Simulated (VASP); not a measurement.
Here is a VASP 6.6.1 calculation.

The input INCAR:

```
SYSTEM = W
ALGO = Normal
EDIFF = 1E-8
ENCUT = 520
GGA = PE
ISIF = 2
ISMEAR = -1
LASPH = .TRUE.
LCHARG = .FALSE.
LEFG = .TRUE.
LREAL = .FALSE.
LWAVE = .FALSE.
NBANDS = 13
NELM = 80
PREC = Accurate
SIGMA = 0.05
```

The input KPOINTS:

```
k-points
0
G
  5 5 5
  0 0 0
```

POSCAR

```
W
1.0
    0.0000000000      2.0182384195      2.0182384195
    2.0182384195      0.0000000000      2.0182384195
    2.0182384195      2.0182384195      0.0000000000
W
1
Direct
    0.0000000000      0.0000000000      0.0000000000
```

Potentials or basis: VASP PAW PBE potentials, release 64 (W_sv).

The run is started by

```console
$ cat potpaw_PBE.64/W_sv/POTCAR > POTCAR
$ mpirun -np 1 vasp_std > vasp.out
```

Task: What does it give for the band gap on the k mesh?

Result: Zero (bands 7 and 8 overlap by 2.08 eV).

Task: Predict the pressure.

Result: -0.1 GPa.

Caveat: the k points lie up to 0.54 Å⁻¹ apart, too coarse for converged energies and pressures of a metal; spin-orbit coupling is left out, which moves the levels of the heavy elements.

Time and hardware: the VASP run behind this took 4.6 s of wall time on one MPI rank of Intel Xeon 8259CL. The host was shared with other jobs.
